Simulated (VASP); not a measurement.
# Al2O (P1) in VASP: further runs

Runs on Al2O. Level: PBE. Tasks: single point.

Everything below comes from runs of VASP 6.6.1. Logs are shortened: lines on timing, memory, paths and dates and some standing lists are left out, and cuts for length are marked.

**1. The cell of the first run**

The typed cell holds 3 atoms: a = 4.007 Å, b = 4.158 Å, c = 4.008 Å, α = 59.62°, β = 61.18°, γ = 59.60°.

**2. Single point, PBE**

File INCAR:

```
  PREC = Accurate
  ENCUT = 600
  EDIFF = 1E-6
  ISMEAR = -1
  SIGMA = 0.1
  LREAL = False
  LASPH = True
  NELM = 120
  ALGO = Normal
  ISIF = 2
  LWAVE = False
  LCHARG = False
  GGA = PE
  NBANDS = 13
  GGA_COMPAT = False
```

File KPOINTS:

```
Automatic mesh
0
Gamma
  6 6 6
```

File POSCAR:

```
Al2O
1.0
    0.0097636728      2.7723838979      2.8934015269
    2.9399536803     -0.0372976293      2.9404628289
    2.8938707423      2.7733722451      0.0087853088
Al O
2 1
Direct
    0.2647100000      0.2628700000      0.2256600000
    0.7605900000      0.7472000000      0.7379300000
    0.0140100000      0.9889300000      0.9976000000
```

Potentials or basis: VASP PAW PBE potentials, release 64 (Al, O).

Run with:

```
$ cat potpaw_PBE.64/Al/POTCAR potpaw_PBE.64/O/POTCAR > POTCAR
$ mpirun -np 1 vasp_std > vasp.out
```

OUTCAR:

```text
PREC = Accurate
   ENCUT = 600
   EDIFF = 1E-6
   ISMEAR = -1
   LREAL = False
   LASPH = True
   NELM = 120
   ISIF = 2
   GGA = PE

 ion  position               nearest neighbor table
   1  0.265  0.263  0.226-   3 2.45   3 2.47   3 2.50   3 2.54   2 2.77   2 2.82   2 2.85   2 2.90
                             2 2.92   2 2.97
   2  0.761  0.747  0.738-   3 2.44   3 2.46   3 2.50   3 2.55   1 2.77   1 2.82   1 2.85   1 2.90
                             1 2.92   1 2.97
   3  0.014  0.989  0.998-   2 2.44   1 2.45   2 2.46   1 2.47   2 2.50   1 2.50   1 2.54   2 2.55

  LATTYP: Found a triclinic cell.
 ALAT       =     6.8999414812
 B/A-ratio  =     0.5809123618
 C/A-ratio  =     0.8442785460
 COS(alpha) =     0.0045655954
 COS(beta)  =     0.4193338762
 COS(gamma) =     0.8608628849

  Lattice vectors:

 A1 = (  -2.9036344151,  -5.5457561430,  -2.9021868357)
 A2 = (  -2.8938707423,  -2.7733722451,  -0.0087853088)
 A3 = (  -0.0558466108,   0.0382859765,  -5.8250790470)

Analysis of symmetry for initial positions (statically):
=====================================================================
 Subroutine PRICEL returns:
 Original cell was already a primitive cell.

 Routine SETGRP: Setting up the symmetry group for a
 triclinic supercell.

 Subroutine GETGRP returns: Found  1 space group operations
 (whereof  1 operations were pure point group operations)
 out of a pool of  2 trial point group operations.

The static configuration has the point symmetry C_1 .

Analysis of symmetry for dynamics (positions and initial velocities):
=====================================================================
 Subroutine PRICEL returns:
 Original cell was already a primitive cell.

 Routine SETGRP: Setting up the symmetry group for a
 triclinic supercell.

 Subroutine GETGRP returns: Found  1 space group operations
 (whereof  1 operations were pure point group operations)
 out of a pool of  2 trial point group operations.

The dynamic configuration has the point symmetry C_1 .

 Subroutine INISYM returns: Found  1 space group operations
 (whereof  1 operations are pure point group operations),
 and found     1 'primitive' translations

----------------------------------------------------------------------------------------

                                     Primitive cell

  volume of cell :      47.3438

  direct lattice vectors                    reciprocal lattice vectors
     0.009763673  2.772383898  2.893401527    -0.172257654  0.179189196  0.174500712
     2.939953680 -0.037297629  2.940462829     0.168979452 -0.176856329  0.168889031
     2.893870742  2.773372245  0.008785309     0.174468783  0.179068078 -0.172167225
[... 100 lines left out ...]
   EFERMI =   0.00;   METHOD = LEGACY
   ISMEAR =    -1;   SIGMA  =   0.10  broadening in eV -4-tet -1-fermi 0-gaus
   EFERMI_NEDOS =   21; number of points for ismear=-14 and -15
   IALGO  =     38    algorithm
   IMIX   =      4    mixing-type and parameters
     AMIX     =   0.40;   BMIX     =  1.00
     AMIX_MAG =   1.60;   BMIX_MAG =  1.00
  volume/ion in A,a.u.               =      15.78       106.50
  Fermi-wavevector in a.u.,A,eV,Ry     =   1.036051  1.957852 14.604506  1.073401
  Thomas-Fermi vector in A             =   2.170423
   LORBIT       =      0    0 simple, 1 ext, 2 COOP (PROOUT), +10 PAW based schemes
   GGA     = PE    functional components
   LHFCALC =     F    Hartree Fock is set to
   AEXX    =    0.0000 exact exchange contribution
   IVDW    =     0    specifies the selected vdW correction
   LEPSILON=     F    determine dielectric tensor
   LRPA    =     F    only Hartree local field effects (RPA)
 non-spin polarized calculation
  energy-cutoff  :      600.00
  volume of cell :       47.34
 maximum number of plane-waves:      1598
   NGX = 15   NGY = 17   NGZ = 15

 number of electron      11.9999999 magnetization

 Free energy of the ion-electron system (eV)
  ---------------------------------------------------
  ext. energy  EPLUGINS =         0.00000000
  ---------------------------------------------------
  free energy    TOTEN  =       -12.25548169 eV

  energy without entropy =      -12.16841006  energy(sigma->0) =      -12.21194588

 E-fermi :   6.0316     XC(G=0):  -9.8167

 val. band max:        6.0193857161   @ k =  -0.3333   0.3333   0.5000
 cond. band min:       6.0381424482   @ k =   0.0000  -0.0000   0.5000
 fundamental gap:      0.0187567321
 Fermi energy:         6.0315814280

 k-point     1 :       0.0000    0.0000    0.0000
  band No.  band energies     occupation
      1     -12.7363      2.00000
      2      -0.9207      2.00000
      3       1.7217      2.00000
      4       1.7515      2.00000
      5       1.8381      2.00000
      6       7.3550      0.00000
      7       7.7725      0.00000
      8       7.9908      0.00000
      9      10.2123      0.00000
     10      12.0524      0.00000
     11      12.0969      0.00000
     12      12.5512      0.00000
     13      13.0102      0.00000
[... 354 lines left out ...]
  band No.  band energies     occupation
      1     -12.4841      2.00000
      2      -1.4989      2.00000
      3       0.4896      2.00000
      4       1.1502      2.00000
      5       3.1808      2.00000
      6       5.8455      1.73089
      7       6.7662      0.00129
      8       8.0028      0.00000
      9       9.2185      0.00000
     10      11.3877      0.00000
     11      12.5280      0.00000
     12      14.4332      0.00000
     13      15.7633      0.00000

 [... further k-points ...]

------------------------ aborting loop because EDIFF is reached ----------------------------------------

  FORCE on cell =-STRESS in cart. coord.  units (eV):
  Direction    XX          YY          ZZ          XY          YZ          ZX
  --------------------------------------------------------------------------------------
  -------------------------------------------------------------------------------------
  Total       -0.1045157     -1.0733978     -0.0575808     -0.3006208     -0.2687682      0.4027464
  in kB       -3.5369519    -36.3252406     -1.9486140    -10.1734152     -9.0954806     13.6294865
  external PRESSURE =     -13.9369355 kB  Pullay stress =       0.0000000 kB

 VOLUME and BASIS-vectors are now :
 -----------------------------------------------------------------------------
  energy-cutoff  :      600.00
  volume of cell :       47.34
      direct lattice vectors                 reciprocal lattice vectors
     0.009763673  2.772383898  2.893401527    -0.172257654  0.179189196  0.174500712
     2.939953680 -0.037297629  2.940462829     0.168979452 -0.176856329  0.168889031
     2.893870742  2.773372245  0.008785309     0.174468783  0.179068078 -0.172167225

 POSITION                                       TOTAL-FORCE (eV/Angst)
 -----------------------------------------------------------------------------------
      1.42844      1.34991      1.54085         0.007545     -0.120935      0.074166
      4.33963      4.12733      4.40429         0.008315     -0.177481      0.186542
      5.79447      2.76867      2.95721        -0.015860      0.298416     -0.260708
 -----------------------------------------------------------------------------------
    total drift:                               -0.000039      0.000052      0.000031

  FREE ENERGIE OF THE ION-ELECTRON SYSTEM (eV)
  ---------------------------------------------------
  free  energy   TOTEN  =       -12.2554816914 eV

  energy  without entropy=      -12.1684100612  energy(sigma->0) =      -12.21194588
```

OSZICAR:

```text
N       E                     dE             d eps       ncg     rms          rms(c)
DAV:   1     0.238440879376E+02    0.23844E+02   -0.51784E+03  2912   0.862E+02
DAV:   2    -0.116125429832E+02   -0.35457E+02   -0.32216E+02  3671   0.124E+02
DAV:   3    -0.140168900941E+02   -0.24043E+01   -0.23736E+01  3750   0.320E+01
DAV:   4    -0.140340565509E+02   -0.17166E-01   -0.17160E-01  3407   0.310E+00
DAV:   5    -0.140343148047E+02   -0.25825E-03   -0.25825E-03  3812   0.409E-01    0.817E+00
DAV:   6    -0.130509824550E+02    0.98333E+00   -0.21268E+01  3397   0.270E+01    0.782E+00
DAV:   7    -0.123020223228E+02    0.74896E+00   -0.52068E+00  3530   0.117E+01    0.124E+00
DAV:   8    -0.122619772436E+02    0.40045E-01   -0.41899E-01  3347   0.374E+00    0.692E-01
DAV:   9    -0.122557307736E+02    0.62465E-02   -0.26234E-02  3577   0.104E+00    0.199E-01
DAV:  10    -0.122559641082E+02   -0.23333E-03   -0.96202E-03  3457   0.542E-01    0.181E-01
DAV:  11    -0.122554752422E+02    0.48887E-03   -0.26603E-03  3581   0.274E-01    0.283E-02
DAV:  12    -0.122554885867E+02   -0.13344E-04   -0.10696E-04  3382   0.689E-02    0.158E-02
DAV:  13    -0.122554814572E+02    0.71295E-05   -0.26413E-05  3767   0.249E-02    0.617E-03
DAV:  14    -0.122554816914E+02   -0.23415E-06   -0.21165E-06  2759   0.994E-03
   1 F= -.12255482E+02 E0= -.12211946E+02  d E =-.870716E-01
```

It took 60 s on 1 thread of Intel Xeon 8481C, shared host; peak memory 0.22 GiB.

Results:

| Item | Value |
| --- | --- |
| Free energy | -12.2555 eV |
| Pressure | -1.4 GPa |
| Largest force | 0.397 eV/Å |
| Band gap on the k mesh | zero (bands 6 and 7 overlap by 1.43 eV) |

Forces in eV/Å, atoms in the order of the input:
```
Al   0.008 -0.121  0.074
Al   0.008 -0.177  0.187
O   -0.016  0.298 -0.261
```

Stress tensor (GPa, compression positive):
```
-0.35 -1.02  1.36
-1.02 -3.63 -0.91
 1.36 -0.91 -0.19
```

**3. Single point, PBE**

This run uses another cell than the first one, of 15.94 Å³/atom.

File INCAR:

```
ALGO = Normal ; EDIFF = 1E-6
ENCUT = 600 ; GGA = PE
GGA_COMPAT = F ; ISIF = 2
ISMEAR = -1 ; LASPH = T
LCHARG = F ; LREAL = F
LWAVE = F ; NBANDS = 13
NELM = 120 ; PREC = Accurate
SIGMA = 0.1
```

File KPOINTS:

```
k-points
0
Gamma
  6 6 6
```

File POSCAR:

```
Al2O
1.0
    0.0097962729      2.7816406741      2.9030623716
    2.9497699591     -0.0374221632      2.9502808077
    2.9035331537      2.7826323213      0.0088146423
Al O
2 1
Direct
    0.2647100000      0.2628700000      0.2256600000
    0.7605900000      0.7472000000      0.7379300000
    0.0140100000      0.9889300000      0.9976000000
```

Potentials or basis: VASP PAW PBE potentials, release 64 (Al, O).

Run with:

```
$ cat potpaw_PBE.64/Al/POTCAR potpaw_PBE.64/O/POTCAR > POTCAR
$ mpirun -np 1 vasp_std > vasp.out
```

Run time: 51 s. Hardware: 1 thread of Intel Xeon 8481C, shared host; peak memory 0.23 GiB.

It converged, with:

```
Free energy            : -12.2511 eV
Pressure               : -1.9 GPa
Largest force          : 0.391 eV/Å
Band gap on the k mesh : zero (bands 6 and 7 overlap by 1.43 eV)
```

Forces on the atoms (eV/Å):
```
Al   0.007 -0.120  0.075
Al   0.008 -0.175  0.183
O   -0.016  0.294 -0.258
```

Stress tensor (GPa, compression positive):
```
-0.89 -0.99  1.34
-0.99 -4.11 -0.89
 1.34 -0.89 -0.73
```

Levels at points of the mesh, in eV from the Fermi level:
```csv
k point,band 2,band 3,band 4,band 5,band 6,band 7,band 8,band 9,band 10,band 11
"(0.00, 0.00, 0.00)",-6.93,-4.25,-4.22,-4.13,1.32,1.74,1.96,4.08,6.00,6.05
"(0.50, 0.00, 0.00)",-7.71,-4.61,-4.46,-4.07,-0.01,1.70,1.97,4.09,4.74,5.05
"(0.00, 0.50, 0.00)",-7.77,-4.59,-4.41,-4.01,-0.12,1.91,2.19,4.31,4.86,4.91
"(0.50, 0.50, 0.00)",-7.57,-5.23,-5.10,-2.53,-1.31,0.26,2.24,2.87,5.73,9.23
"(0.00, 0.00, 0.50)",-7.63,-4.60,-4.50,-4.15,0.01,1.55,1.95,4.10,4.85,5.12
"(0.50, 0.00, 0.50)",-7.22,-5.34,-5.27,-2.62,-1.96,0.54,2.44,2.55,5.77,9.32
"(0.00, 0.50, 0.50)",-7.57,-5.20,-5.12,-2.50,-1.33,0.26,2.24,2.87,5.72,9.22
"(0.50, 0.50, 0.50)",-7.64,-4.61,-4.48,-4.11,-0.03,1.63,1.94,4.18,4.71,5.21
```
